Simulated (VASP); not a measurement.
# TlCl (Pm-3m) in VASP: further runs

Aim: see how the results for TlCl move with the level of theory and the settings. Levels: LDA, PBE. Tasks: single point.

All numbers are computed with VASP 6.6.1; they aren't measurements. Logs are shortened: lines on timing, memory, paths and dates and some standing lists are left out, and cuts for length are marked.

### Step 1. The cell of the first run

Symmetry: Pm-3m, No. 221, cubic system. The conventional cell has a = 3.794 Å, b = 3.794 Å, c = 3.794 Å, α = 90.00°, β = 90.00°, γ = 90.00°. Within 4.3 Å of Tl (site symmetry m-3m) lie 8 Cl at 3.29 Å and 6 Tl at 3.79 Å. Cl (site symmetry m-3m) has 8 Tl at 3.29 Å and 6 Cl at 3.79 Å within 4.3 Å.

### Step 2. Single point, LDA

Contents of INCAR:

```
SYSTEM = TlCl
ALGO     = Normal         ! electronic algorithm
EDIFF    = 1E-6           ! SCF threshold, eV
ENCUT    = 500            ! plane-wave cutoff, eV
GGA      = CA             ! functional
GGA_COMPAT= .False.      
ISIF     = 2              ! what is computed and relaxed
ISMEAR   = 0              ! smearing method
LASPH    = .True.         ! aspherical terms in the spheres
LCHARG   = .False.        ! write CHGCAR
LREAL    = .False.        ! projectors in reciprocal space
LWAVE    = .False.        ! write WAVECAR
NBANDS   = 17             ! bands
NELM     = 120            ! most SCF steps
PREC     = Accurate       ! precision mode
SIGMA    = 0.01           ! smearing width, eV
```

Contents of KPOINTS:

```
k-points
0
Gamma
  2 2 2
  0 0 0
```

Contents of POSCAR:

```
TlCl
1.0
    3.7936346945      0.0000000000      0.0000000000
    0.0000000000      3.7936346945      0.0000000000
    0.0000000000      0.0000000000      3.7936346945
Tl Cl
1 1
Direct
    0.0000000000      0.0000000000      0.0000000000
    0.5000000000      0.5000000000      0.5000000000
```

Potentials or basis: VASP PAW LDA potentials, release 64 (Tl_d, Cl).

The run is started by

```
> cat potpaw_LDA.64/Tl_d/POTCAR potpaw_LDA.64/Cl/POTCAR > POTCAR
> mpirun -np 1 vasp_std > vasp.out
```

OUTCAR:

```text
SYSTEM = TlCl
   EDIFF = 1E-6
   ENCUT = 500
   GGA = CA
   ISIF = 2
   ISMEAR = 0
   LASPH = .True.
   LREAL = .False.
   NELM = 120
   PREC = Accurate

 ion  position               nearest neighbor table
   1  0.000  0.000  0.000-   2 3.29   2 3.29   2 3.29   2 3.29   2 3.29   2 3.29   2 3.29   2 3.29

   2  0.500  0.500  0.500-   1 3.29   1 3.29   1 3.29   1 3.29   1 3.29   1 3.29   1 3.29   1 3.29

  LATTYP: Found a simple cubic cell.
 ALAT       =     3.7936346945

  Lattice vectors:

 A1 = (   3.7936346945,   0.0000000000,   0.0000000000)
 A2 = (   0.0000000000,   3.7936346945,   0.0000000000)
 A3 = (   0.0000000000,   0.0000000000,   3.7936346945)

Analysis of symmetry for initial positions (statically):
=====================================================================
 Subroutine PRICEL returns:
 Original cell was already a primitive cell.

 Routine SETGRP: Setting up the symmetry group for a
 simple cubic supercell.

 Subroutine GETGRP returns: Found 48 space group operations
 (whereof 48 operations were pure point group operations)
 out of a pool of 48 trial point group operations.

The static configuration has the point symmetry O_h .

Analysis of symmetry for dynamics (positions and initial velocities):
=====================================================================
 Subroutine PRICEL returns:
 Original cell was already a primitive cell.

 Routine SETGRP: Setting up the symmetry group for a
 simple cubic supercell.

 Subroutine GETGRP returns: Found 48 space group operations
 (whereof 48 operations were pure point group operations)
 out of a pool of 48 trial point group operations.

The dynamic configuration has the point symmetry O_h .

 Subroutine INISYM returns: Found 48 space group operations
 (whereof 48 operations are pure point group operations),
 and found     1 'primitive' translations

----------------------------------------------------------------------------------------

                                     Primitive cell

  volume of cell :      54.5967

  direct lattice vectors                    reciprocal lattice vectors
     3.793634695  0.000000000  0.000000000     0.263599445  0.000000000  0.000000000
     0.000000000  3.793634695  0.000000000     0.000000000  0.263599445  0.000000000
     0.000000000  0.000000000  3.793634695     0.000000000  0.000000000  0.263599445

  length of vectors
     3.793634695  3.793634695  3.793634695     0.263599445  0.263599445  0.263599445

[... 51 lines left out ...]
   ISTART =      0    job   : 0-new  1-cont  2-samecut
   ICHARG =      2    charge: 1-file 2-atom 10-const
   ISPIN  =      1    spin polarized calculation?
   LNONCOLLINEAR =      F non collinear calculations
   LSORBIT =      F    spin-orbit coupling
   LASPH  =      T    aspherical Exc in radial PAW
   ENCUT  =  500.0 eV  36.75 Ry    6.06 a.u.   6.92  6.92  6.92*2*pi/ulx,y,z
   NELM   =    120;   NELMIN=  2; NELMDL= -5     # of ELM steps
   EDIFF  = 0.1E-05   stopping-criterion for ELM
   LREAL  =      F    real-space projection
[... 7 lines left out ...]
   TEBEG  =    0.0;   TEEND  =   0.0 temperature during run
   PSTRESS=    0.0 pullay stress
   NELECT =      20.0000    total number of electrons
   NUPDOWN=      -1.0000    fix difference up-down
   EMIN   =  10.00;   EMAX   =-10.00  energy-range for DOS
   EFERMI =   0.00;   METHOD = LEGACY
   ISMEAR =     0;   SIGMA  =   0.01  broadening in eV -4-tet -1-fermi 0-gaus
   EFERMI_NEDOS =   21; number of points for ismear=-14 and -15
   IALGO  =     38    algorithm
   IMIX   =      4    mixing-type and parameters
     AMIX     =   0.40;   BMIX     =  1.00
     AMIX_MAG =   1.60;   BMIX_MAG =  1.00
  volume/ion in A,a.u.               =      27.30       184.22
  Fermi-wavevector in a.u.,A,eV,Ry     =   1.171375  2.213578 18.668821  1.372120
  Thomas-Fermi vector in A             =   2.307820
   LORBIT       =      0    0 simple, 1 ext, 2 COOP (PROOUT), +10 PAW based schemes
   GGA     = CA    functional components
   LHFCALC =     F    Hartree Fock is set to
   AEXX    =    0.0000 exact exchange contribution
   IVDW    =     0    specifies the selected vdW correction
   LEPSILON=     F    determine dielectric tensor
   LRPA    =     F    only Hartree local field effects (RPA)
 non-spin polarized calculation
 Gauss-broadening in eV      SIGMA  =   0.01
  energy-cutoff  :      500.00
  volume of cell :       54.60
 maximum number of plane-waves:      1406
 NGX is ok and might be reduce to    28
   NGX = 13   NGY = 13   NGZ = 13

 number of electron      19.9999996 magnetization

 Free energy of the ion-electron system (eV)
  ---------------------------------------------------
  ext. energy  EPLUGINS =         0.00000000
  ---------------------------------------------------
  free energy    TOTEN  =        -6.50825308 eV

  energy without entropy =       -6.50825308  energy(sigma->0) =       -6.50825308

 E-fermi :   3.0531     XC(G=0):  -9.7116

 val. band max:        3.0035949327   @ k =   0.5000   0.0000   0.0000
 cond. band min:       4.6260021218   @ k =   0.5000   0.0000   0.0000
 fundamental gap:      1.6224071892
 Fermi energy:         3.0531234693

 k-point     1 :       0.0000    0.0000    0.0000
  band No.  band energies     occupation
      1     -10.8063      2.00000
      2      -7.1723      2.00000
      3      -7.1723      2.00000
      4      -6.8962      2.00000
      5      -6.8962      2.00000
      6      -6.8962      2.00000
[... 57 lines left out ...]
      4      -7.1091      2.00000
      5      -6.8120      2.00000
      6      -6.8120      2.00000
[... 9 lines left out ...]
     16      15.7001      0.00000
     17      19.9582      0.00000

------------------------ aborting loop because EDIFF is reached ----------------------------------------

  FORCE on cell =-STRESS in cart. coord.  units (eV):
  Direction    XX          YY          ZZ          XY          YZ          ZX
  --------------------------------------------------------------------------------------
  -------------------------------------------------------------------------------------
  Total        0.4375722      0.4375722      0.4375722     -0.0000000     -0.0000000      0.0000000
  in kB       12.8408496     12.8408496     12.8408496     -0.0000000     -0.0000000      0.0000000
  external PRESSURE =      12.8408496 kB  Pullay stress =       0.0000000 kB

 VOLUME and BASIS-vectors are now :
 -----------------------------------------------------------------------------
  energy-cutoff  :      500.00
  volume of cell :       54.60
      direct lattice vectors                 reciprocal lattice vectors
     3.793634695  0.000000000  0.000000000     0.263599445  0.000000000  0.000000000
     0.000000000  3.793634695  0.000000000     0.000000000  0.263599445  0.000000000
     0.000000000  0.000000000  3.793634695     0.000000000  0.000000000  0.263599445

 POSITION                                       TOTAL-FORCE (eV/Angst)
 -----------------------------------------------------------------------------------
      0.00000      0.00000      0.00000         0.000000      0.000000      0.000000
      1.89682      1.89682      1.89682         0.000000      0.000000      0.000000
 -----------------------------------------------------------------------------------
    total drift:                               -0.000000      0.000000      0.000000

  FREE ENERGIE OF THE ION-ELECTRON SYSTEM (eV)
  ---------------------------------------------------
  free  energy   TOTEN  =        -6.5082530842 eV

  energy  without entropy=       -6.5082530842  energy(sigma->0) =       -6.50825308
```

OSZICAR:

```text
N       E                     dE             d eps       ncg     rms          rms(c)
DAV:   1     0.980144021175E+02    0.98014E+02   -0.10056E+04   136   0.104E+03
DAV:   2    -0.326239828619E+01   -0.10128E+03   -0.96937E+02   164   0.221E+02
DAV:   3    -0.692259025419E+01   -0.36602E+01   -0.36450E+01   159   0.382E+01
DAV:   4    -0.695004666524E+01   -0.27456E-01   -0.27450E-01   180   0.363E+00
DAV:   5    -0.695040740218E+01   -0.36074E-03   -0.36073E-03   167   0.401E-01    0.304E+00
DAV:   6    -0.655982771477E+01    0.39058E+00   -0.48535E-01   137   0.395E+00    0.214E+00
DAV:   7    -0.651504606985E+01    0.44782E-01   -0.11166E-01   139   0.163E+00    0.132E+00
DAV:   8    -0.650860423531E+01    0.64418E-02   -0.16059E-02   172   0.822E-01    0.264E-01
DAV:   9    -0.650823222574E+01    0.37201E-03   -0.13465E-03   146   0.190E-01    0.116E-01
DAV:  10    -0.650825539252E+01   -0.23167E-04   -0.19537E-04   142   0.766E-02    0.309E-02
DAV:  11    -0.650825298645E+01    0.24061E-05   -0.15854E-05   156   0.253E-02    0.850E-03
DAV:  12    -0.650825308416E+01   -0.97706E-07   -0.52953E-07    96   0.521E-03
   1 F= -.65082531E+01 E0= -.65082531E+01  d E =-.469767E-13
```

stdout:

```text
POSCAR found type information on POSCAR TlCl
 POSCAR found :  2 types and       2 ions
 scaLAPACK will be used
 LDA part: xc-table for (Slater(with rela. corr.)+CA(PZ))
 , standard interpolation
 POSCAR, INCAR and KPOINTS ok, starting setup
 FFT: planning ... GRIDC
 FFT: planning ... GRID_SOFT
 FFT: planning ... GRID
 WAVECAR not read
 entering main loop
```

Wall time 1.7 s (1 thread of Intel Xeon 6975P-C (Granite Rapids), shared host); peak memory 0.13 GiB.

What came out:

```yaml
Free_energy: -6.5083 eV
Pressure: 1.3 GPa
Band_gap_on_the_k_mesh: 1.62 eV, direct
```

Levels at points of the mesh, in eV from the valence-band top:
| k point | band 7 | band 8 | band 9 | band 10 | band 11 | band 12 | band 13 | band 14 |
| --- | --- | --- | --- | --- | --- | --- | --- | --- |
| (0.00, 0.00, 0.00) | -4.92 | -1.64 | -1.64 | -1.64 | 7.42 | 7.42 | 7.62 | 7.62 |
| (0.50, 0.00, 0.00) | -5.90 | -1.13 | -1.13 | 0.00 | 1.62 | 6.22 | 6.22 | 8.35 |
| (0.50, 0.50, 0.00) | -3.72 | -3.30 | -3.30 | -1.09 | 4.66 | 4.66 | 8.09 | 8.23 |
| (0.50, 0.50, 0.50) | -2.41 | -2.16 | -2.16 | -2.16 | 2.02 | 2.02 | 2.02 | 12.70 |

Caveat: the k points lie up to 0.83 Å⁻¹ apart; spin-orbit coupling is left out, which moves the levels of the heavy elements.

### Step 3. Single point, PBE

Contents of INCAR:

```
SYSTEM = TlCl
  ALGO = Normal
  EDIFF = 1E-6
  ENCUT = 500
  GGA = PE
  GGA_COMPAT = .False.
  ISIF = 2
  ISMEAR = 0
  LASPH = .True.
  LCHARG = .True.
  LELF = .True.
  LREAL = .False.
  LVHAR = .True.
  LWAVE = .False.
  NBANDS = 17
  NELM = 120
  PREC = Accurate
  SIGMA = 0.01
```

Contents of KPOINTS:

```
k-points
0
Gamma
  4 4 4
  0 0 0
```

POSCAR is that of step 2.

Potentials or basis: VASP PAW PBE potentials, release 64 (Tl_d, Cl).

The run is started by

```
> cat potpaw_PBE.64/Tl_d/POTCAR potpaw_PBE.64/Cl/POTCAR > POTCAR
> mpirun -np 1 vasp_std > vasp.out
```

OUTCAR:

```text
SYSTEM = TlCl
   EDIFF = 1E-6
   ENCUT = 500
   GGA = PE
   ISIF = 2
   ISMEAR = 0
   LASPH = .True.
   LREAL = .False.
   NELM = 120
   PREC = Accurate

 ion  position               nearest neighbor table
   1  0.000  0.000  0.000-   2 3.29   2 3.29   2 3.29   2 3.29   2 3.29   2 3.29   2 3.29   2 3.29

   2  0.500  0.500  0.500-   1 3.29   1 3.29   1 3.29   1 3.29   1 3.29   1 3.29   1 3.29   1 3.29

  LATTYP: Found a simple cubic cell.
 ALAT       =     3.7936346945

  Lattice vectors:

 A1 = (   3.7936346945,   0.0000000000,   0.0000000000)
 A2 = (   0.0000000000,   3.7936346945,   0.0000000000)
 A3 = (   0.0000000000,   0.0000000000,   3.7936346945)

Analysis of symmetry for initial positions (statically):
=====================================================================
 Subroutine PRICEL returns:
 Original cell was already a primitive cell.

 Routine SETGRP: Setting up the symmetry group for a
 simple cubic supercell.

 Subroutine GETGRP returns: Found 48 space group operations
 (whereof 48 operations were pure point group operations)
 out of a pool of 48 trial point group operations.

[... 145 lines left out ...]

  energy without entropy =       -5.97692331  energy(sigma->0) =       -5.97692331

 E-fermi :   3.1813     XC(G=0):  -9.2922

 val. band max:        3.0915068935   @ k =   0.5000   0.0000   0.0000
 cond. band min:       5.0861478839   @ k =   0.5000   0.0000   0.0000
 fundamental gap:      1.9946409904
 Fermi energy:         3.1812859369

 k-point     1 :       0.0000    0.0000    0.0000
  band No.  band energies     occupation
      1     -10.8934      2.00000
      2      -6.9283      2.00000
      3      -6.9283      2.00000
      4      -6.6600      2.00000
      5      -6.6600      2.00000
      6      -6.6600      2.00000
[... 177 lines left out ...]
      4      -6.8656      2.00000
      5      -6.5812      2.00000
      6      -6.5812      2.00000
[... 9 lines left out ...]
     16      16.1114      0.00000
     17      20.1594      0.00000

------------------------ aborting loop because EDIFF is reached ----------------------------------------

  FORCE on cell =-STRESS in cart. coord.  units (eV):
  Direction    XX          YY          ZZ          XY          YZ          ZX
  --------------------------------------------------------------------------------------
  -------------------------------------------------------------------------------------
  Total        0.7843755      0.7843755      0.7843755      0.0000000      0.0000000     -0.0000000
  in kB       23.0180274     23.0180274     23.0180274      0.0000000      0.0000000     -0.0000000
  external PRESSURE =      23.0180274 kB  Pullay stress =       0.0000000 kB

 VOLUME and BASIS-vectors are now :
 -----------------------------------------------------------------------------
  energy-cutoff  :      500.00
  volume of cell :       54.60
      direct lattice vectors                 reciprocal lattice vectors
     3.793634695  0.000000000  0.000000000     0.263599445  0.000000000  0.000000000
     0.000000000  3.793634695  0.000000000     0.000000000  0.263599445  0.000000000
     0.000000000  0.000000000  3.793634695     0.000000000  0.000000000  0.263599445

 POSITION                                       TOTAL-FORCE (eV/Angst)
 -----------------------------------------------------------------------------------
      0.00000      0.00000      0.00000         0.000000      0.000000      0.000000
      1.89682      1.89682      1.89682         0.000000      0.000000      0.000000
 -----------------------------------------------------------------------------------
    total drift:                               -0.000000      0.000000      0.000000

  FREE ENERGIE OF THE ION-ELECTRON SYSTEM (eV)
  ---------------------------------------------------
  free  energy   TOTEN  =        -5.9769233069 eV

  energy  without entropy=       -5.9769233069  energy(sigma->0) =       -5.97692331
```

stdout:

```text
POSCAR found type information on POSCAR TlCl
 POSCAR found :  2 types and       2 ions
 scaLAPACK will be used
 LDA part: xc-table for (Slater+PW92), standard interpolation
 POSCAR, INCAR and KPOINTS ok, starting setup
 FFT: planning ... GRIDC
 FFT: planning ... GRID_SOFT
 FFT: planning ... GRID
 WAVECAR not read
 entering main loop
```

Run time: 3.9 s. Hardware: 1 thread of Intel Xeon 6975P-C (Granite Rapids), shared host; peak memory 0.15 GiB.

What came out:

```
Free energy            : -5.9769 eV
Pressure               : 2.3 GPa
Band gap on the k mesh : 1.99 eV, direct
```

Levels at points of the mesh, in eV from the valence-band top:
```
           k point  band 8  band 9  band 10  band 11  band 12  band 13
(0.00, 0.00, 0.00)   -1.68   -1.68    -1.68     7.75     7.75     7.93
(0.50, 0.00, 0.00)   -1.22   -1.22     0.00     1.99     6.56     6.56
(0.50, 0.50, 0.00)   -3.22   -3.22    -1.18     4.91     4.91     8.42
(0.50, 0.50, 0.50)   -2.18   -2.18    -2.14     2.41     2.41     2.41
```

Caveat: spin-orbit coupling is left out, which moves the levels of the heavy elements.
